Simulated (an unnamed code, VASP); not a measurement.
# Two plane-wave programs on Tl2Zn2Ag

```
Zn Tl Ag
1.0
    -1.80541    1.80541    9.09001
     1.80541   -1.80541    9.09001
     1.80541    1.80541   -9.09001
Zn Tl Ag
2 2 1
Direct
  0.25000 0.75000 0.50000
  0.75000 0.25000 0.50000
  0.59837 0.59837 0.00000
  0.40163 0.40163 0.00000
  0.00000 0.00000 0.00000
```

Alike in both runs: functional PBE; k mesh 6 × 6 × 6; occupations gaussian, width 0.1 eV; no spin polarisation.

The unnamed code relaxed the structure, and its values are those at the end. VASP's run is a single point on that final structure, the one shown.

|  | VASP | unnamed code |
| --- | --- | --- |
| version | VASP 6.6.1 | unnamed code |
| potentials or method | VASP PAW PBE potentials, release 64 (Zn, Tl_d, Ag) | scalar-relativistic, plane waves, PAW |
| plane-wave cutoff (eV) | 520 | 420 |
| valence electrons in the cell | 61 | 69 |

|  | VASP | unnamed code | unnamed code less VASP |
| --- | --- | --- | --- |
| gap on the k mesh at the Fermi level (eV) | none | none | - |
| pressure (GPa) | 0.0 | 0.0 | -0.02 |

A gap of «none» marks a metal or a gap that the smearing closes. VASP's potentials hold 61 valence electrons a cell and the unnamed code's 69, so a difference there can come from the potentials and not from the codes.

The k mesh is coarse, so the values compare programs but aren't converged. Neither program's run includes spin-orbit coupling.

Run times:

|  | unnamed code | VASP |
| --- | --- | --- |
| wall time | 219 s | not given |
| run on | 1 thread | 1 core |
| processor | Arm Neoverse V1 | virtual AMD Turin |
| launch command | `dft run input.yaml --threads 1 --pin off --max-ram 2560MiB --backend cpu --events-out ev --progress --plain --runs-dir out` | `mpirun -np 1 vasp_std > vasp.out` |

Each time is that of a single run on a host shared with other jobs, which can slow it. The unnamed code's time covers its whole relaxation, of 21 steps. The unnamed code was a development build.
